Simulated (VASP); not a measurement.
# Ga16CuN16 (a cell with a defect) in VASP: further runs

Ga16CuN16 (a cell with a defect) is run at these levels: LDA, PBE; tasks: single point.

Program: VASP 6.6.1. These are calculated values, not measurements. Logs are shortened: lines on timing, memory, paths and dates and some standing lists are left out, and cuts for length are marked.

### 1 The cell of the first run

The cell holds a defect, 33 atoms: a = 6.437 Å, b = 6.437 Å, c = 10.487 Å, α = 90.00°, β = 90.00°, γ = 120.00°.

### 2 Single point, LDA

INCAR reads:

```
SYSTEM = Ga16CuN16
  ALGO = Normal
  EDIFF = 1E-6
  ENCUT = 520
  GGA_COMPAT = .False.
  ISIF = 2
  ISMEAR = -1
  LASPH = .True.
  LCHARG = .True.
  LELF = .True.
  LREAL = Auto
  LVHAR = .True.
  LWAVE = .False.
  NBANDS = 172
  NELECT = 298.0
  NELM = 120
  PREC = Accurate
  SIGMA = 0.01
```

KPOINTS reads:

```
Automatic mesh
0
Gamma
  1 1 1
  0.25 0.25 0.25
```

POSCAR reads:

```
Ga16CuN16
1.0
    6.4372426918      0.0000000000      0.0000000000
   -3.2186213459      5.5748157015      0.0000000000
    0.0000000000      0.0000000000     10.4870679887
Ga N Cu
16 16 1
Direct
    0.3510384254      0.1737447469      0.2584207426
    0.1669456372      0.3354040476      0.5005551688
    0.3353696160      0.1661837510      0.7471136519
    0.1711410937      0.3440953386      0.9899189408
    0.3348695910      0.6663476702      0.2528450988
    0.1664826461      0.8346007935      0.5006446470
    0.3351698591      0.6660249898      0.7420100628
    0.1716694451      0.8297396443      0.9897427327
    0.8273827956      0.1735736966      0.2584353160
    0.6667361611      0.3349808980      0.5048303386
    0.8351522699      0.1663487953      0.7470082181
    0.6667843974      0.3346610757      0.9978615617
    0.8277014924      0.6506533987      0.2582365520
    0.6659687072      0.8345559121      0.5006270246
    0.8350101095      0.6660718136      0.7473144366
    0.6571916699      0.8306016219      0.9902167360
    0.3353612272      0.1688243764      0.4419386763
    0.1735053717      0.3409434469      0.1891803631
    0.3361824428      0.1693619679      0.9363891037
    0.1678440815      0.3319535916      0.6877905162
    0.3333677492      0.6681192082      0.4396652231
    0.1718996817      0.8295757413      0.1895992744
    0.3337411953      0.6677958318      0.9312324837
    0.1678001346      0.8334856870      0.6879790230
    0.8329118314      0.1687739929      0.4419137198
    0.6687240524      0.3327207806      0.1870141819
    0.8325625250      0.1691597552      0.9357687902
    0.6684532126      0.3332584228      0.6897716953
    0.8325412545      0.6663376172      0.4417781693
    0.6602403963      0.8278241215      0.1890114367
    0.8320994534      0.6655552711      0.9364522497
    0.6694443797      0.8336374668      0.6877564017
    0.0013493263      0.0011093808      0.1265695809
```

Potentials or basis: VASP PAW LDA potentials, release 64 (Ga_d, N, Cu).

Run with:

```sh
cat potpaw_LDA.64/Ga_d/POTCAR potpaw_LDA.64/N/POTCAR potpaw_LDA.64/Cu/POTCAR > POTCAR
mpirun -np 1 vasp_std > vasp.out
```

OUTCAR:

```text
SYSTEM = Ga16CuN16
   EDIFF = 1E-6
   ENCUT = 520
   ISIF = 2
   ISMEAR = -1
   LASPH = .True.
   LREAL = Auto
   NELECT = 298.0
   NELM = 120
   PREC = Accurate

 ion  position               nearest neighbor table
   1  0.351  0.174  0.258-  26 1.92  17 1.93  22 2.05  18 2.05  33 2.39
   2  0.167  0.335  0.501-  25 1.96  21 1.96  20 1.96  17 1.97
   3  0.335  0.166  0.747-  28 1.95  24 1.96  20 1.96  19 1.99
   4  0.171  0.344  0.990-  23 1.91  27 1.97  19 1.98  18 2.09  33 2.39
   5  0.335  0.666  0.253-  18 1.93  30 1.93  22 1.94  21 1.96
   6  0.166  0.835  0.501-  29 1.96  17 1.96  24 1.96  21 1.97
   7  0.335  0.666  0.742-  20 1.95  32 1.95  24 1.95  23 1.98
   8  0.172  0.830  0.990-  23 1.91  31 1.97  19 1.97  22 2.10  33 2.38
   9  0.827  0.174  0.258-  26 1.92  25 1.93  30 2.06  18 2.06  33 2.38
  10  0.667  0.335  0.505-  28 1.94  17 1.96  29 1.96  25 1.97
  11  0.835  0.166  0.747-  28 1.95  20 1.96  32 1.96  27 1.98
  12  0.667  0.335  0.998-  19 1.95  31 1.95  27 1.96  26 1.98
  13  0.828  0.651  0.258-  26 1.92  29 1.93  22 2.05  30 2.05  33 2.39
  14  0.666  0.835  0.501-  21 1.96  25 1.96  32 1.96  29 1.97
  15  0.835  0.666  0.747-  28 1.95  24 1.96  32 1.96  31 1.98
  16  0.657  0.831  0.990-  23 1.91  27 1.97  31 1.98  30 2.09  33 2.39
  17  0.335  0.169  0.442-   1 1.93  10 1.96   6 1.96   2 1.97
  18  0.174  0.341  0.189-   5 1.93  33 2.01   1 2.05   9 2.06   4 2.09
  19  0.336  0.169  0.936-  12 1.95   8 1.97   4 1.98   3 1.99
  20  0.168  0.332  0.688-   7 1.95  11 1.96   3 1.96   2 1.96
  21  0.333  0.668  0.440-   5 1.96  14 1.96   2 1.96   6 1.97
  22  0.172  0.830  0.190-   5 1.94  33 2.02  13 2.05   1 2.05   8 2.10
  23  0.334  0.668  0.931-  16 1.91   4 1.91   8 1.91   7 1.98
  24  0.168  0.833  0.688-   7 1.95   3 1.96  15 1.96   6 1.96
  25  0.833  0.169  0.442-   9 1.93   2 1.96  14 1.96  10 1.97
  26  0.669  0.333  0.187-   1 1.92  13 1.92   9 1.92  12 1.98
  27  0.833  0.169  0.936-  12 1.96   4 1.97  16 1.97  11 1.98
  28  0.668  0.333  0.690-  10 1.94  15 1.95   3 1.95  11 1.95
  29  0.833  0.666  0.442-  13 1.93   6 1.96  10 1.96  14 1.97
  30  0.660  0.828  0.189-   5 1.93  33 2.01  13 2.05   9 2.06  16 2.09
  31  0.832  0.666  0.936-  12 1.95   8 1.97  16 1.98  15 1.98
  32  0.669  0.834  0.688-   7 1.95  11 1.96  15 1.96  14 1.96
  33  0.001  0.001  0.127-  18 2.01  30 2.01  22 2.02   9 2.38   8 2.38   4 2.39   1 2.39  13 2.39
                            16 2.39

  LATTYP: Found a hexagonal cell.
 ALAT       =     6.4372426918
 C/A-ratio  =     1.6291242215

  Lattice vectors:

 A1 = (   6.4372426918,   0.0000000000,   0.0000000000)
 A2 = (  -3.2186213459,   5.5748157015,   0.0000000000)
 A3 = (   0.0000000000,   0.0000000000,  10.4870679887)

Analysis of symmetry for initial positions (statically):
=====================================================================
 Subroutine PRICEL returns:
 Original cell was already a primitive cell.

 Routine SETGRP: Setting up the symmetry group for a
 hexagonal supercell.

 Subroutine GETGRP returns: Found  1 space group operations
 (whereof  1 operations were pure point group operations)
 out of a pool of 24 trial point group operations.

The static configuration has the point symmetry C_1 .

Analysis of symmetry for dynamics (positions and initial velocities):
=====================================================================
 Subroutine PRICEL returns:
 Original cell was already a primitive cell.

 Routine SETGRP: Setting up the symmetry group for a
 hexagonal supercell.

 Subroutine GETGRP returns: Found  1 space group operations
 (whereof  1 operations were pure point group operations)
 out of a pool of 24 trial point group operations.

The dynamic configuration has the point symmetry C_1 .

 Subroutine INISYM returns: Found  1 space group operations
 (whereof  1 operations are pure point group operations),
 and found     1 'primitive' translations

----------------------------------------------------------------------------------------

                                     Primitive cell

  volume of cell :     376.3436

  direct lattice vectors                    reciprocal lattice vectors
     6.437242692  0.000000000  0.000000000     0.155346015  0.089689064  0.000000000
    -3.218621346  5.574815702  0.000000000     0.000000000  0.179378127  0.000000000
     0.000000000  0.000000000 10.487067989     0.000000000  0.000000000  0.095355537

  length of vectors
     6.437242692  6.437242692 10.487067989     0.179378127  0.179378127  0.095355537

  position of ions in fractional coordinates (direct lattice)
     0.351038425  0.173744747  0.258420743
     0.166945637  0.335404048  0.500555169
     0.335369616  0.166183751  0.747113652
     0.171141094  0.344095339  0.989918941
     0.334869591  0.666347670  0.252845099
     0.166482646  0.834600794  0.500644647
[... 25 lines left out ...]
     0.669444380  0.833637467  0.687756402
     0.001349326  0.001109381  0.126569581

  ion indices of the primitive-cell ions
   primitive index   ion index
                 1           1
                 2           2
                 3           3
                 4           4
                 5           5
                 6           6
[... 25 lines left out ...]
                32          32
                33          33

----------------------------------------------------------------------------------------

 KPOINTS: Automatic mesh

Automatic generation of k-mesh.
 Grid dimensions read from file:
 generate k-points for:    1    1    1

 Generating k-lattice:

  Cartesian coordinates                     Fractional coordinates (reciprocal lattice)
     0.155346015  0.089689064  0.000000000     1.000000000 -0.000000000  0.000000000
     0.000000000  0.179378127  0.000000000     0.000000000  1.000000000  0.000000000
     0.000000000  0.000000000  0.095355537     0.000000000  0.000000000  1.000000000

  Length of vectors
     0.179378127  0.179378127  0.095355537

  Shift w.r.t. Gamma in fractional coordinates (k-lattice)
     0.250000000  0.250000000  0.250000000

 Subroutine IBZKPT returns following result:
 ===========================================

 Found      6 irreducible k-points:

 Following reciprocal coordinates:
            Coordinates               Weight
  0.250000  0.250000  0.250000      2.000000
 -0.250000  0.500000  0.250000      2.000000
  0.500000  0.250000  0.250000      2.000000
 -0.250000 -0.250000  0.250000      2.000000
  0.250000  0.500000  0.250000      2.000000
  0.500000 -0.250000  0.250000      2.000000
   k-points           NKPTS =      6   k-points in BZ     NKDIM =      6   number of bands    NBANDS=    172
   number of dos      NEDOS =    301   number of ions     NIONS =     33
   total plane-waves  NPLWV = 184320
   dimension x,y,z NGX =    48 NGY =   48 NGZ =   80
   dimension x,y,z NGXF=    96 NGYF=   96 NGZF=  160
   ions per type =              16  16   1
   NGX,Y,Z   is equivalent  to a cutoff of  12.40, 12.40, 12.68 a.u.
   NGXF,Y,Z  is equivalent  to a cutoff of  24.79, 24.79, 25.36 a.u.
 SYSTEM =  Ga16CuN16
   PREC   = accura    normal or accurate (medium, high low for compatibility)
   ISTART =      0    job   : 0-new  1-cont  2-samecut
   ICHARG =      2    charge: 1-file 2-atom 10-const
   ISPIN  =      1    spin polarized calculation?
   LNONCOLLINEAR =      F non collinear calculations
   LSORBIT =      F    spin-orbit coupling
   LASPH  =      T    aspherical Exc in radial PAW
   ENCUT  =  520.0 eV  38.22 Ry    6.18 a.u.  11.97 11.97 19.50*2*pi/ulx,y,z
   NELM   =    120;   NELMIN=  2; NELMDL= -5     # of ELM steps
   EDIFF  = 0.1E-05   stopping-criterion for ELM
   LREAL  =      T    real-space projection
   EDIFFG = 0.1E-04   stopping-criterion for IOM
   NSW    =      0    number of steps for IOM
   IBRION =     -1    ionic relax: 0-MD 1-quasi-New 2-CG
   NFREE  =      0    steps in history (QN), initial steepest desc. (CG)
   ISIF   =      2    stress and relaxation
   ISYM   =      2    0-nonsym 1-usesym 2-fastsym
   POTIM  = 0.5000    time-step for ionic-motion
   TEBEG  =    0.0;   TEEND  =   0.0 temperature during run
   PSTRESS=    0.0 pullay stress
   NELECT =     298.0000    total number of electrons
   NUPDOWN=      -1.0000    fix difference up-down
   EMIN   =  10.00;   EMAX   =-10.00  energy-range for DOS
   EFERMI =   0.00;   METHOD = LEGACY
   ISMEAR =    -1;   SIGMA  =   0.01  broadening in eV -4-tet -1-fermi 0-gaus
   EFERMI_NEDOS =   21; number of points for ismear=-14 and -15
   IALGO  =     38    algorithm
   IMIX   =      4    mixing-type and parameters
     AMIX     =   0.40;   BMIX     =  1.00
     AMIX_MAG =   1.60;   BMIX_MAG =  1.00
  volume/ion in A,a.u.               =      11.40        76.96
  Fermi-wavevector in a.u.,A,eV,Ry     =   1.514556  2.862096 31.210143  2.293881
  Thomas-Fermi vector in A             =   2.624198
   LORBIT       =      0    0 simple, 1 ext, 2 COOP (PROOUT), +10 PAW based schemes
   GGA     = CA    functional components
   LHFCALC =     F    Hartree Fock is set to
   AEXX    =    0.0000 exact exchange contribution
   IVDW    =     0    specifies the selected vdW correction
   LEPSILON=     F    determine dielectric tensor
   LRPA    =     F    only Hartree local field effects (RPA)
 non-spin polarized calculation
  energy-cutoff  :      520.00
  volume of cell :      376.34
 maximum number of plane-waves:     10144
   NGX = 23   NGY = 23   NGZ = 39

 number of electron     298.0000004 magnetization

 Free energy of the ion-electron system (eV)
  ---------------------------------------------------
  ext. energy  EPLUGINS =         0.00000000
  ---------------------------------------------------
  free energy    TOTEN  =      -234.36278870 eV

  energy without entropy =     -234.36278870  energy(sigma->0) =     -234.36278870

 E-fermi :   5.2554     XC(G=0): -12.1432

 val. band max:        5.0007698686   @ k =   0.2500   0.2500   0.2500
 cond. band min:       8.6814035318   @ k =   0.2500   0.5000   0.2500
 fundamental gap:      3.6806336632
 Fermi energy:         5.2553723908

 k-point     1 :       0.2500    0.2500    0.2500
  band No.  band energies     occupation
      1     -10.3842      2.00000
      2     -10.2587      2.00000
      3     -10.0763      2.00000
      4      -9.9865      2.00000
      5      -9.9115      2.00000
      6      -9.8765      2.00000
[... 973 lines left out ...]
    160      10.7966      0.00000
    161      10.9283      0.00000
 [bands above 161 left out]

------------------------ aborting loop because EDIFF is reached ----------------------------------------

  FORCE on cell =-STRESS in cart. coord.  units (eV):
  Direction    XX          YY          ZZ          XY          YZ          ZX
  --------------------------------------------------------------------------------------
  -------------------------------------------------------------------------------------
  Total      -27.2667390    -27.2795571    -20.4265687      0.0043177     -0.0019743      0.0468710
  in kB     -116.0805087   -116.1350783    -86.9603982      0.0183812     -0.0084052      0.1995401
  external PRESSURE =    -106.3919951 kB  Pullay stress =       0.0000000 kB

 VOLUME and BASIS-vectors are now :
 -----------------------------------------------------------------------------
  energy-cutoff  :      520.00
  volume of cell :      376.34
      direct lattice vectors                 reciprocal lattice vectors
     6.437242692  0.000000000  0.000000000     0.155346015  0.089689064  0.000000000
    -3.218621346  5.574815702  0.000000000     0.000000000  0.179378127  0.000000000
     0.000000000  0.000000000 10.487067989     0.000000000  0.000000000  0.095355537

 POSITION                                       TOTAL-FORCE (eV/Angst)
 -----------------------------------------------------------------------------------
      1.70050      0.96859      2.71008        -0.083123      0.000548     -0.040969
     -0.00487      1.86982      5.24936         0.062964     -0.027326      0.009898
      1.62397      0.92644      7.83503        -0.041072      0.039022      0.022789
     -0.00584      1.91827     10.38135         0.073145     -0.095014      0.050522
      0.01092      3.71477      2.65160        -0.018062      0.007229     -0.000385
     -1.61457      4.65275      5.25029         0.061811     -0.021065      0.015986
[... 25 lines left out ...]
      1.62621      4.64738      7.21255        -0.021688     -0.004814     -0.005062
      0.00512      0.00618      1.32734         0.017820     -0.031941      0.192519
 -----------------------------------------------------------------------------------
    total drift:                               -0.003075      0.001045     -0.015064

  FREE ENERGIE OF THE ION-ELECTRON SYSTEM (eV)
  ---------------------------------------------------
  free  energy   TOTEN  =      -234.3627887023 eV

  energy  without entropy=     -234.3627887023  energy(sigma->0) =     -234.36278870
```

Run time: 17 min. Hardware: 1 thread of Intel Xeon Platinum 8488C (Sapphire Rapids), shared host; peak memory 0.5 GiB.

Results:

```yaml
Free_energy: -234.3628 eV
Largest_force: 0.234 eV/Å
```

Forces in eV/Å, atoms in the order of the input:
```
Ga  -0.083  0.001 -0.041
Ga   0.063 -0.027  0.010
Ga  -0.041  0.039  0.023
Ga   0.073 -0.095  0.051
Ga  -0.018  0.007  0.000
Ga   0.062 -0.021  0.016
Ga  -0.038  0.038  0.030
Ga  -0.054  0.028  0.048
Ga   0.010  0.008 -0.048
Ga   0.048 -0.026  0.004
Ga  -0.050  0.023 -0.013
Ga   0.042 -0.011 -0.023
Ga  -0.037  0.064 -0.040
Ga   0.055 -0.030  0.002
Ga  -0.046  0.026  0.010
Ga   0.146 -0.018  0.032
N    0.000 -0.002 -0.041
N   -0.078 -0.197 -0.039
N   -0.010 -0.045 -0.028
N   -0.005  0.014 -0.018
N    0.009 -0.009 -0.018
N   -0.171  0.095 -0.096
N   -0.012  0.002  0.018
N   -0.007 -0.001 -0.029
N   -0.018 -0.004 -0.038
N   -0.005  0.005  0.087
N   -0.007 -0.006  0.058
N   -0.008 -0.006 -0.025
N    0.005 -0.011 -0.036
N    0.151  0.176 -0.030
N    0.028  0.021 -0.012
N   -0.022 -0.005 -0.005
Cu   0.018 -0.032  0.193
```

Caveat: the k points lie up to 0.56 Å⁻¹ apart; the cell carries a net charge on a neutralising background, which shifts energy and pressure; the cell is charged against a uniform background, so pressure and absolute levels hang on convention.

(Part 1 of 2 ends here.)
